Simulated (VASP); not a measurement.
Input of a VASP 6.6.1 run:

File INCAR:

```
SYSTEM = LiF
PREC = Accurate
ENCUT = 750
EDIFF = 1E-8
ISMEAR = 0
SIGMA = 0.01
LREAL = .False.
LASPH = .True.
NELM = 120
ALGO = Normal
ISIF = 2
LWAVE = .False.
LCHARG = .False.
NBANDS = 12
IBRION = 8
NSW = 1
LEPSILON = .True.
GGA_COMPAT = .False.
```

Contents of KPOINTS:

```
Automatic mesh
0
Gamma
  10 10 10
  0 0 0
```

Contents of POSCAR:

```
LiF
1.0
    0.0000000000      1.9544544181      1.9544544181
    1.9544544181      0.0000000000      1.9544544181
    1.9544544181      1.9544544181      0.0000000000
Li F
1 1
Direct
    0.0000000000      0.0000000000      0.0000000000
    0.5000000000      0.5000000000      0.5000000000
```

Potentials or basis: VASP PAW LDA potentials, release 64 (Li_sv, F).

Launch:

```bash
$ cat potpaw_LDA.64/Li_sv/POTCAR potpaw_LDA.64/F/POTCAR > POTCAR
$ mpirun -np 1 vasp_std > vasp.out
```

Task: Predict the electronic dielectric tensor (diagonal).

Result: 2.11.

Task: Estimate the Born charges (mean of the diagonal).

Result: Li +1.04; F -1.04 e.

Task: What does it give for the highest phonon frequency at Γ, LO-TO splitting left out?

Result: 343 cm⁻¹.

Electronic dielectric tensor:
```
2.11 0.00 0.00
0.00 2.11 0.00
0.00 0.00 2.11
```

Time and hardware: the LDA phonon run behind this took 6.5 min (wall time) on one MPI rank of Intel Xeon 8481C. The host was shared with other jobs.
